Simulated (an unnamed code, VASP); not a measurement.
One calculation of MgI2, two programs

```
Mg I
1.0
     4.13073    0.00000    0.00000
    -2.06536    3.57731    0.00000
     0.00000    0.00000    7.02434
Mg I
1 2
Cartesian
  0.0000 0.0000 0.0000
  0.0000 2.3849 5.3561
  2.0654 1.1924 1.6682
```

Alike in both runs: functional PBEsol; k mesh 6 × 6 × 4; occupations gaussian, width 0.02 eV; no spin polarisation.

The unnamed code relaxed the structure, and its values are those at the end. VASP's run is a single point on that final structure, the one shown.

|  | VASP | unnamed code |
| --- | --- | --- |
| version | VASP 6.6.1 | unnamed code |
| potentials or method | VASP PAW PBE potentials, release 64 (Mg, I) | scalar-relativistic, plane waves, PAW |
| plane-wave cutoff (eV) | 520 | 420 |
| valence electrons in the cell | 16 | 44 |

```csv
,VASP,unnamed code,unnamed code less VASP
gap on the k mesh at the Fermi level (eV),3.54,3.55,+0.012
least direct gap on the mesh (eV),3.69,3.70,+0.008
pressure (GPa),0.0,0.0,+0.02
```

VASP's potentials were made for PBE, not for PBEsol. With one functional, cell and mesh, what is left measures potentials, basis and numerics. VASP's potentials hold 16 valence electrons a cell and the unnamed code's 44, so a difference there can come from the potentials and not from the codes.

Neither program's run includes spin-orbit coupling.

Run times:

|  | unnamed code | VASP |
| --- | --- | --- |
| wall time | 24 s | not given |
| run on | 1 thread | 1 core |
| processor | Arm Neoverse V2 | AMD EPYC 9R45 (Zen 5) |
| launch command | `dft run input.yaml --threads 1 --pin off --max-ram 2560MiB --backend cpu --events-out ev --progress --plain --runs-dir out` | `mpirun -np 1 vasp_std > vasp.out` |

Each time is that of a single run on a shared host, so it is rough. The unnamed code's time covers its whole relaxation, of 7 steps. The unnamed code was a development build.
